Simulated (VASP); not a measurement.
# H3C2N in VASP: a series of runs

H3C2N is run at these levels: PBE+D3(BJ); tasks: single point.

Everything below comes from runs of VASP 6.6.1. Logs are shortened: lines on timing, memory, paths and dates and some standing lists are left out, and cuts for length are marked.

## 1. The cell of the first run

The cell holds a disordered packing, 36 atoms: a = 8.788 Å, b = 8.788 Å, c = 8.788 Å, α = 90.00°, β = 90.00°, γ = 90.00°.

## 2. Single point, PBE+D3(BJ)

File INCAR:

```
ALGO = Normal
EDIFF = 1E-6
ENCUT = 520
GGA = PE
GGA_COMPAT = False
ISIF = 2
ISMEAR = -1
IVDW = 12
LASPH = True
LCHARG = False
LREAL = Auto
LWAVE = False
NBANDS = 72
NELM = 120
PREC = Accurate
SIGMA = 0.02
```

File KPOINTS:

```
k-points
0
Gamma
  1 1 1
```

File POSCAR:

```
H3C2N
1.0
    8.7876200000      0.0000000000      0.0000000000
    0.0000000000      8.7876200000      0.0000000000
    0.0000000000      0.0000000000      8.7876200000
C N H
12 6 18
Direct
    0.2464603613     -0.0115503401      0.9686012823
    0.3748455213      0.0732735371      0.8947929018
    0.3503906632      0.5894883939      0.5012847620
    0.2271491029      0.6500850060      0.5886349205
    0.8740591878      0.1311390342      0.6015735774
    0.9711389432      0.1708653765      0.7379586282
    0.9093588480      0.8894786074      0.1515996368
    0.7556653565      0.8323300279      0.1454773875
    0.4268163621      0.5274693262      0.0293025870
    0.2715638592      0.5509227755      0.0971480333
    0.7967686359      0.4441817011      0.0332399444
    0.9004030670      0.3583564150      0.1454432486
    0.4658940646      0.1404248249      0.8240684053
    0.1283055025      0.6792282780      0.6764971631
    1.0418065415      0.2409184739      0.8259574265
    0.6392629631      0.7765242466      0.1179158862
    0.1501089032      0.5855851755      0.1405841400
    0.9781146659      0.2804627419      0.2138235381
    0.2492825134     -0.1275316866      0.9134782797
    0.2627218746      0.0076585014      1.0936635858
    0.1515654978      0.0441757837      0.9241296278
    0.3313297571      0.5087611890      0.4104638116
    0.4140142610      0.6903917102      0.4745084562
    0.4206713536      0.5409997246      0.5933574734
    0.9081298463      0.0108334225      0.5509910533
    0.7494975887      0.1446011548      0.6320141290
    0.8978654061      0.2263183888      0.5252047767
    0.9454323241      0.8795100380      0.2682637620
    0.9856821301      0.8102648954      0.0759818927
    0.8973647017      1.0074286326      0.1065134815
    0.4124324903      0.5863362321     -0.0839476445
    0.4853987769      0.5953944299      0.1117367387
    0.4321192769      0.4004952422      0.0081250669
    0.6863064174      0.4556751430      0.0826162260
    0.8274026414      0.5624048377      0.0192657398
    0.7884387354      0.3899576905     -0.0821269013
```

Potentials or basis: VASP PAW PBE potentials, release 64 (C, N, H).

The run is started by

```sh
> cat potpaw_PBE.64/C/POTCAR potpaw_PBE.64/N/POTCAR potpaw_PBE.64/H/POTCAR > POTCAR
> mpirun -np 1 vasp_gam > vasp.out
```

OUTCAR:

```text
EDIFF = 1E-6
   ENCUT = 520
   GGA = PE
   ISIF = 2
   ISMEAR = -1
   IVDW = 12
   LASPH = True
   LREAL = Auto
   NELM = 120
   PREC = Accurate
 IVDW          = 12

 ion  position               nearest neighbor table
   1  0.246  0.988  0.969-  21 1.04  20 1.12  19 1.13   2 1.50
   2  0.375  0.073  0.895-  13 1.17   1 1.50
   3  0.350  0.589  0.501-  23 1.07  22 1.08  24 1.10   4 1.43
   4  0.227  0.650  0.589-  14 1.19   3 1.43
   5  0.874  0.131  0.602-  27 1.09  26 1.13  25 1.19   6 1.51
   6  0.971  0.171  0.738-  15 1.17   5 1.51
   7  0.909  0.889  0.152-  28 1.08  30 1.11  29 1.17   8 1.44
   8  0.756  0.832  0.145-  16 1.16   7 1.44
   9  0.427  0.527  0.029-  32 1.07  31 1.13  33 1.13  10 1.50
  10  0.272  0.551  0.097-  17 1.17   9 1.50
  11  0.797  0.444  0.033-  34 1.07  35 1.08  36 1.12  12 1.54
  12  0.900  0.358  0.145-  18 1.14  11 1.54
  13  0.466  0.140  0.824-   2 1.17
  14  0.128  0.679  0.676-   4 1.19
  15  0.042  0.241  0.826-   6 1.17
  16  0.639  0.777  0.118-   8 1.16
  17  0.150  0.586  0.141-  10 1.17
  18  0.978  0.280  0.214-  12 1.14
[... 16 lines left out ...]
  35  0.827  0.562  0.019-  11 1.08
  36  0.788  0.390  0.918-  11 1.12

  LATTYP: Found a simple cubic cell.
 ALAT       =     8.7876200000

  Lattice vectors:

 A1 = (   8.7876200000,   0.0000000000,   0.0000000000)
 A2 = (   0.0000000000,   8.7876200000,   0.0000000000)
 A3 = (   0.0000000000,   0.0000000000,   8.7876200000)

Analysis of symmetry for initial positions (statically):
=====================================================================
 Subroutine PRICEL returns:
 Original cell was already a primitive cell.

 Routine SETGRP: Setting up the symmetry group for a
 simple cubic supercell.

 Subroutine GETGRP returns: Found  1 space group operations
 (whereof  1 operations were pure point group operations)
 out of a pool of 48 trial point group operations.

The static configuration has the point symmetry C_1 .

Analysis of symmetry for dynamics (positions and initial velocities):
=====================================================================
 Subroutine PRICEL returns:
 Original cell was already a primitive cell.

 Routine SETGRP: Setting up the symmetry group for a
 simple cubic supercell.

 Subroutine GETGRP returns: Found  1 space group operations
 (whereof  1 operations were pure point group operations)
 out of a pool of 48 trial point group operations.

The dynamic configuration has the point symmetry C_1 .

 Subroutine INISYM returns: Found  1 space group operations
 (whereof  1 operations are pure point group operations),
 and found     1 'primitive' translations

----------------------------------------------------------------------------------------

                                     Primitive cell

  volume of cell :     678.5999

  direct lattice vectors                    reciprocal lattice vectors
     8.787620000  0.000000000  0.000000000     0.113796455  0.000000000  0.000000000
     0.000000000  8.787620000  0.000000000     0.000000000  0.113796455  0.000000000
     0.000000000  0.000000000  8.787620000     0.000000000  0.000000000  0.113796455

  length of vectors
     8.787620000  8.787620000  8.787620000     0.113796455  0.113796455  0.113796455

  position of ions in fractional coordinates (direct lattice)
     0.246460361  0.988449660  0.968601282
     0.374845521  0.073273537  0.894792902
     0.350390663  0.589488394  0.501284762
     0.227149103  0.650085006  0.588634920
     0.874059188  0.131139034  0.601573577
     0.971138943  0.170865376  0.737958628
[... 28 lines left out ...]
     0.827402641  0.562404838  0.019265740
     0.788438735  0.389957690  0.917873099

  ion indices of the primitive-cell ions
   primitive index   ion index
                 1           1
                 2           2
                 3           3
                 4           4
                 5           5
                 6           6
[... 28 lines left out ...]
                35          35
                36          36

----------------------------------------------------------------------------------------

 KPOINTS: k-points

Automatic generation of k-mesh.
 Grid dimensions read from file:
 generate k-points for:    1    1    1

 Generating k-lattice:

  Cartesian coordinates                     Fractional coordinates (reciprocal lattice)
     0.113796455  0.000000000  0.000000000     1.000000000  0.000000000  0.000000000
     0.000000000  0.113796455  0.000000000     0.000000000  1.000000000  0.000000000
     0.000000000  0.000000000  0.113796455     0.000000000  0.000000000  1.000000000

  Length of vectors
     0.113796455  0.113796455  0.113796455

  Shift w.r.t. Gamma in fractional coordinates (k-lattice)
     0.000000000  0.000000000  0.000000000

 Subroutine IBZKPT returns following result:
 ===========================================

 Found      1 irreducible k-points:

 Following reciprocal coordinates:
            Coordinates               Weight
  0.000000  0.000000  0.000000      1.000000
   k-points           NKPTS =      1   k-points in BZ     NKDIM =      1   number of bands    NBANDS=     72
   number of dos      NEDOS =    301   number of ions     NIONS =     36
   total plane-waves  NPLWV = 343000
   dimension x,y,z NGX =    70 NGY =   70 NGZ =   70
   dimension x,y,z NGXF=   140 NGYF=  140 NGZF=  140
   ions per type =              12   6  18
   NGX,Y,Z   is equivalent  to a cutoff of  13.24, 13.24, 13.24 a.u.
   NGXF,Y,Z  is equivalent  to a cutoff of  26.49, 26.49, 26.49 a.u.
 SYSTEM =  unknown system
   PREC   = accura    normal or accurate (medium, high low for compatibility)
   ISTART =      0    job   : 0-new  1-cont  2-samecut
   ICHARG =      2    charge: 1-file 2-atom 10-const
   ISPIN  =      1    spin polarized calculation?
   LNONCOLLINEAR =      F non collinear calculations
   LSORBIT =      F    spin-orbit coupling
   LASPH  =      T    aspherical Exc in radial PAW
   ENCUT  =  520.0 eV  38.22 Ry    6.18 a.u.  16.34 16.34 16.34*2*pi/ulx,y,z
   NELM   =    120;   NELMIN=  2; NELMDL= -5     # of ELM steps
   EDIFF  = 0.1E-05   stopping-criterion for ELM
   LREAL  =      T    real-space projection
   EDIFFG = 0.1E-04   stopping-criterion for IOM
   NSW    =      0    number of steps for IOM
   IBRION =     -1    ionic relax: 0-MD 1-quasi-New 2-CG
   NFREE  =      0    steps in history (QN), initial steepest desc. (CG)
   ISIF   =      2    stress and relaxation
   ISYM   =      2    0-nonsym 1-usesym 2-fastsym
   POTIM  = 0.5000    time-step for ionic-motion
   TEBEG  =    0.0;   TEEND  =   0.0 temperature during run
   PSTRESS=    0.0 pullay stress
   NELECT =      96.0000    total number of electrons
   NUPDOWN=      -1.0000    fix difference up-down
   EMIN   =  10.00;   EMAX   =-10.00  energy-range for DOS
   EFERMI =   0.00;   METHOD = LEGACY
   ISMEAR =    -1;   SIGMA  =   0.02  broadening in eV -4-tet -1-fermi 0-gaus
   EFERMI_NEDOS =   21; number of points for ismear=-14 and -15
   IALGO  =     38    algorithm
   IMIX   =      4    mixing-type and parameters
     AMIX     =   0.40;   BMIX     =  1.00
     AMIX_MAG =   1.60;   BMIX_MAG =  1.00
  volume/ion in A,a.u.               =      18.85       127.21
  Fermi-wavevector in a.u.,A,eV,Ry     =   0.853023  1.611979  9.900251  0.727648
  Thomas-Fermi vector in A             =   1.969401
   LORBIT       =      0    0 simple, 1 ext, 2 COOP (PROOUT), +10 PAW based schemes
   GGA     = PE    functional components
   LHFCALC =     F    Hartree Fock is set to
   AEXX    =    0.0000 exact exchange contribution
   IVDW    =    12    specifies the selected vdW correction
   LEPSILON=     F    determine dielectric tensor
   LRPA    =     F    only Hartree local field effects (RPA)
 non-spin polarized calculation
  energy-cutoff  :      520.00
  volume of cell :      678.60
 maximum number of plane-waves:      9139
 NGX is ok and might be reduce to    70

 number of electron      96.0000000 magnetization

 Free energy of the ion-electron system (eV)
  ---------------------------------------------------
  ext. energy  EPLUGINS =         0.00000000
  ---------------------------------------------------
  free energy    TOTEN  =      -219.03141035 eV

  energy without entropy =     -219.03141035  energy(sigma->0) =     -219.03141035

 E-fermi :  -4.6507     XC(G=0):  -5.2442

 val. band max:       -5.1586761421   @ k =   0.0000   0.0000   0.0000
 cond. band min:       0.6366268296   @ k =   0.0000   0.0000   0.0000
 fundamental gap:      5.7953029717
 Fermi energy:        -4.6507448597

 k-point     1 :       0.0000    0.0000    0.0000
  band No.  band energies     occupation
      1     -20.4981      2.00000
      2     -20.3284      2.00000
      3     -20.1704      2.00000
      4     -20.0791      2.00000
      5     -19.9765      2.00000
      6     -19.9462      2.00000
[... 52 lines left out ...]
     59       2.2431      0.00000
     60       2.3702      0.00000
 [bands above 60 left out]

------------------------ aborting loop because EDIFF is reached ----------------------------------------

 Edisp (eV)   -1.28626

 E8    (eV) :    -0.3093

  FORCE on cell =-STRESS in cart. coord.  units (eV):
  Direction    XX          YY          ZZ          XY          YZ          ZX
  --------------------------------------------------------------------------------------
  -------------------------------------------------------------------------------------
  Total       1.25547    -4.57338    -7.50900     2.74530    -4.25109     2.37550
  in kB       2.96417   -10.79778   -17.72877     6.48168   -10.03684     5.60857
  external pressure =       -8.52 kB  Pullay stress =        0.00 kB

 VOLUME and BASIS-vectors are now :
 -----------------------------------------------------------------------------
  energy-cutoff  :      520.00
  volume of cell :      678.60
      direct lattice vectors                 reciprocal lattice vectors
     8.787620000  0.000000000  0.000000000     0.113796455  0.000000000  0.000000000
     0.000000000  8.787620000  0.000000000     0.000000000  0.113796455  0.000000000
     0.000000000  0.000000000  8.787620000     0.000000000  0.000000000  0.113796455

 POSITION                                       TOTAL-FORCE (eV/Angst)
 -----------------------------------------------------------------------------------
      2.16580      8.68612      8.51170         3.195570     -0.193331     -0.387115
      3.29400      0.64390      7.86310        -0.304686     -0.140698     -0.319817
      3.07910      5.18020      4.40510         0.922654      0.511036      1.571830
      1.99610      5.71270      5.17270        -3.234507     -0.311547      1.887781
      7.68090      1.15240      5.28640         0.485720     -1.140436      0.947473
      8.53400      1.50150      6.48490        -1.111609      0.390164     -1.476713
[... 28 lines left out ...]
      7.27090      4.94220      0.16930         0.808815      0.326717     -0.065722
      6.92850      3.42680      8.06592         0.293925      0.047083      0.967973
 -----------------------------------------------------------------------------------
    total drift:                                0.019287     -0.016107     -0.001848

  FREE ENERGIE OF THE ION-ELECTRON SYSTEM (eV)
  ---------------------------------------------------
  free  energy   TOTEN  =      -220.3176684716 eV

  energy  without entropy=     -220.3176684715  energy(sigma->0) =     -220.31766847
```

Run time: 2.4 min. Hardware: 1 thread of Intel Xeon 8481C, shared host; peak memory 0.66 GiB.

What came out:

* Free energy: -220.3177 eV
* Pressure: -0.9 GPa
* Largest force: 5.828 eV/Å
* Band gap on the k mesh: 5.80 eV
* Dispersion energy per atom: -0.036 eV

Forces on the atoms (eV/Å):
```
C    3.196 -0.193 -0.387
C   -0.305 -0.141 -0.320
C    0.923  0.511  1.572
C   -3.235 -0.312  1.888
C    0.486 -1.140  0.947
C   -1.112  0.390 -1.477
C    0.065 -0.669 -1.573
C    0.425 -0.488 -0.622
C   -3.934 -0.740 -0.786
C   -0.626  0.243 -0.658
C    1.296 -1.117  0.678
C   -3.209  2.793 -3.984
N   -0.258 -0.278  0.534
N    1.779 -0.032 -1.661
N    0.053 -0.403  0.167
N   -0.756  0.163  0.371
N    0.914 -0.178 -0.018
N    1.841 -1.989  2.133
H   -0.032  0.450  1.178
H   -0.481 -0.846 -0.687
H   -1.807  0.904 -0.198
H   -0.423  0.016 -0.300
H    0.719  0.447 -1.141
H    0.198 -0.576 -0.299
H   -0.762  2.108  0.798
H    0.935 -0.629 -0.062
H    0.214 -0.220 -0.626
H    0.627  0.409  0.531
H   -1.027  1.247  1.081
H    0.809 -0.303  0.426
H    0.652 -0.310  0.737
H    1.768 -0.120  0.023
H    0.838  1.050  0.441
H   -0.874 -0.418  0.393
H    0.809  0.327 -0.066
H    0.294  0.047  0.968
```

Levels at points of the mesh, in eV from the valence-band top:
```tsv
k point	band 45	band 46	band 47	band 48	band 49	band 50	band 51	band 52
(0.00, 0.00, 0.00)	-0.32	-0.22	-0.19	0.00	5.80	6.51	6.57	6.72
```

Caveat: the k points lie up to 0.72 Å⁻¹ apart; the atoms stand as in a frame of molecular dynamics.

## 3. Single point, PBE+D3(BJ)

File INCAR:

```
SYSTEM = H3C2N
  ALGO = Normal
  EDIFF = 1E-6
  ENCUT = 520
  GGA = PE
  GGA_COMPAT = .FALSE.
  ISIF = 2
  ISMEAR = -1
  IVDW = 12
  LASPH = .TRUE.
  LCHARG = .TRUE.
  LELF = .TRUE.
  LREAL = Auto
  LVHAR = .TRUE.
  LWAVE = .FALSE.
  NBANDS = 72
  NELM = 120
  PREC = Accurate
  SIGMA = 0.02
```

File KPOINTS:

```
k-points
0
G
  1 1 1
  0 0 0
```

File POSCAR:

```
H3C2N
1.0
    8.7876200000      0.0000000000      0.0000000000
    0.0000000000      8.7876200000      0.0000000000
    0.0000000000      0.0000000000      8.7876200000
C N H
12 6 18
Direct
    0.2770260890     -0.0262983606      0.9279190498
    0.4110327939      0.0551912805      0.8954187823
    0.3361319675      0.6541930580      0.4517719246
    0.2442527101      0.6834842654      0.5810902156
    0.8943832346      0.0969431996      0.5708371550
    0.9819496064      0.1624899575      0.6838256547
    0.9366586175      0.9016320688      0.1230367267
    0.7910788131      0.8333428164      0.1189969525
    0.4035222279      0.4753277907      0.0340023806
    0.2826817728      0.5625982917      0.0793730271
    0.8616326150      0.4203982421      0.0277663349
    0.9477423921      0.3120071191      0.1235488107
    0.5172959231      0.1204080286      0.8599029089
    0.1560490781      0.6948752905      0.6762126719
    1.0765030805      0.2222103368      0.7534577053
    0.6836663397      0.7600692793      0.1118732945
    0.1738354640      0.6184951102      0.1203056118
    1.0057216857      0.2256469897      0.2165318937
    0.2423181703     -0.0900926531      0.8385091754
    0.2927527590     -0.1339498067      1.0037757664
    0.1911325251      0.0394646104      0.9792071118
    0.3041665434      0.5732382602      0.3670049456
    0.3284279475      0.7665670568      0.3947826602
    0.4533992139      0.6609525674      0.4945480119
    0.9337681875     -0.0185260628      0.5417052626
    0.7710847761      0.0940527697      0.5908994699
    0.8841187944      0.1765096807      0.4702069502
    0.9918726572      0.8673907156      0.2289584666
    1.0216873283      0.8595273806      0.0284604933
    0.9212619572      1.0244070636      0.1339384270
    0.4148335954      0.4702297095     -0.0804654730
    0.5022861708      0.5337622701      0.0474189826
    0.4381163500      0.3764614310      0.1036913294
    0.8570010993      0.5287893650      0.0985932482
    0.9035666085      0.4527278148     -0.0852790630
    0.7400411033      0.3794884167      0.0261504253
```

Potentials or basis: VASP PAW PBE potentials, release 64 (C, N, H).

The run is started by

```sh
> cat potpaw_PBE.64/C/POTCAR potpaw_PBE.64/N/POTCAR potpaw_PBE.64/H/POTCAR > POTCAR
> mpirun -np 1 vasp_gam > vasp.out
```

Wall time 2.2 min (1 thread of Intel Xeon (Emerald Rapids), shared host); peak memory 0.68 GiB.

The run converged. Its results:

| Quantity | Value |
| --- | --- |
| Free energy | -219.8566 eV |
| Pressure | 2.1 GPa |
| Largest force | 5.609 eV/Å |
| Band gap on the k mesh | 5.77 eV |
| Dispersion energy per atom | -0.036 eV |

Forces in eV/Å, atoms in the order of the input:
```
C    1.181 -1.957  3.343
C   -1.662 -1.208  0.572
C    1.345  2.898  0.255
C    0.117 -1.486 -1.405
C   -2.456 -0.304 -2.435
C    1.022  0.703  0.483
C    1.764 -0.118 -0.639
C    1.659  0.079 -0.409
C    1.089 -1.874  1.945
C    0.794 -1.227 -0.252
C   -0.765  0.542  1.825
C    1.888 -2.632  2.771
N    2.841  1.786 -0.777
N   -1.640  0.626  2.276
N    0.514  0.493  1.090
N   -2.635 -1.261 -0.022
N   -3.333  2.143  1.263
N   -2.135  3.637 -3.698
H   -1.475 -1.088 -3.305
H    0.469  1.653 -0.183
H   -1.105  0.973  0.350
H   -0.231 -0.982  0.018
H    0.120 -0.157 -0.505
H    0.301 -0.836 -0.473
H   -0.025  0.255 -0.199
H   -0.091 -0.451  0.886
H    1.014 -0.683  0.259
H    0.153 -0.129  0.255
H   -1.746  0.788  1.223
H    0.422  0.178 -0.466
H   -0.488 -1.354 -3.614
H    2.985  2.576  0.991
H   -1.066 -0.374 -0.516
H    0.102 -0.788 -0.668
H    0.260 -0.544  0.122
H    0.813  0.121 -0.362
```

Stress tensor (GPa, compression positive):
```
 4.05  1.77 -1.08
 1.77  0.67  2.08
-1.08  2.08  1.53
```

Levels at points of the mesh, in eV from the valence-band top:
```
           k point  band 45  band 46  band 47  band 48  band 49  band 50  band 51  band 52
(0.00, 0.00, 0.00)    -0.52    -0.31    -0.18     0.00     5.77     6.27     6.33     6.61
```

Caveat: the k points lie up to 0.72 Å⁻¹ apart; the atoms stand as in a frame of molecular dynamics.

(Continued in part 2 of 2.)
